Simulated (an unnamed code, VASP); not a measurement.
TiAl in VASP and in the unnamed code

INCAR

```
SYSTEM = TiAl
PREC     = Accurate       ! precision mode
ENCUT    = 520            ! plane-wave cutoff, eV
EDIFF    = 1E-7           ! SCF threshold, eV
ISMEAR   = 0              ! smearing method
SIGMA    = 0.15           ! smearing width, eV
LREAL    = .FALSE.        ! projectors in reciprocal space
LASPH    = .TRUE.         ! aspherical terms in the spheres
NELM     = 80             ! most SCF steps
ALGO     = Normal         ! electronic algorithm
ISIF     = 2              ! what is computed and relaxed
LWAVE    = .FALSE.        ! write WAVECAR
LCHARG   = .FALSE.        ! write CHGCAR
GGA      = PE             ! functional
NBANDS   = 14             ! bands
```

The input KPOINTS:

```
regular mesh
0
G
  18 18 10
  0 0 0
```

The input POSCAR:

```
TiAl
1.0
    2.8329971466      0.0000000000      0.0000000000
   -1.4164985733      2.4534474978      0.0000000000
    0.0000000000      0.0000000000      4.5709516324
Ti Al
1 1
Direct
    0.0000000000      0.0000000000      0.0000000000
    0.3333333333      0.6666666667      0.5000000000
```

Input for the unnamed code:

```yaml
crystal:
  lattice:
    - [2.8329971466, 0.0, 0.0]
    - [-1.4164985733, 2.4534474978, 0.0]
    - [0.0, 0.0, 4.5709516324]
  atoms:
    - { symbol: Ti, position: [0.0, 0.0, 0.0] }
    - { symbol: Al, position: [0.3333333333, 0.6666666667, 0.5] }
basis:
  ecutwfc: 520.0
kpoints:
  mp_grid: { grid: [18, 18, 10] }
hamiltonian:
  xc: pbe
scf:
  occupations: { method: gaussian, width: 0.15 }
output:
  forces: true
  stress: true
  eigenvalues: true
```

Change from the starting cell: mode 6 frozen in at +0.000 Å, equal normal strain along x, y and z -0.0167.

Alike in both runs: task single point; functional PBE; k mesh 18 × 18 × 10; occupations gaussian, width 0.15 eV; no spin polarisation.

|  | VASP | unnamed code |
| --- | --- | --- |
| version | VASP 6.6.1 | unnamed code |
| potentials or method | VASP PAW PBE potentials, release 64 (Ti_sv, Al) | scalar-relativistic, plane waves, PAW |
| plane-wave cutoff (eV) | 520 | 520 |
| valence electrons in the cell | 15 | 15 |

|  | VASP | unnamed code | unnamed code less VASP |
| --- | --- | --- | --- |
| gap on the k mesh at the Fermi level (eV) | none | none | - |
| pressure (GPa) | 5.9 | 6.0 | +0.11 |
| traceless stress, the component that is largest in VASP (GPa) | 0.69 | 0.64 | -0.044 |

A gap of «none» marks a metal or a gap that the smearing closes.

How long it took:

|  | VASP | unnamed code |
| --- | --- | --- |
| wall time | not given | 10 s |
| run on | 1 core | 1 thread |
| processor | AMD EPYC 9R45 (Zen 5) | Arm Neoverse V1 |
| launch command | `mpirun -np 1 vasp_std > vasp.out` | `dft run input.yaml --threads 1 --pin off --max-ram 2048MiB --backend cpu --events-out ev --progress --plain --runs-dir out` |

Each time is that of a single run on a shared host, so it is rough. A time includes anything else that the run computed. The unnamed code was a development build.
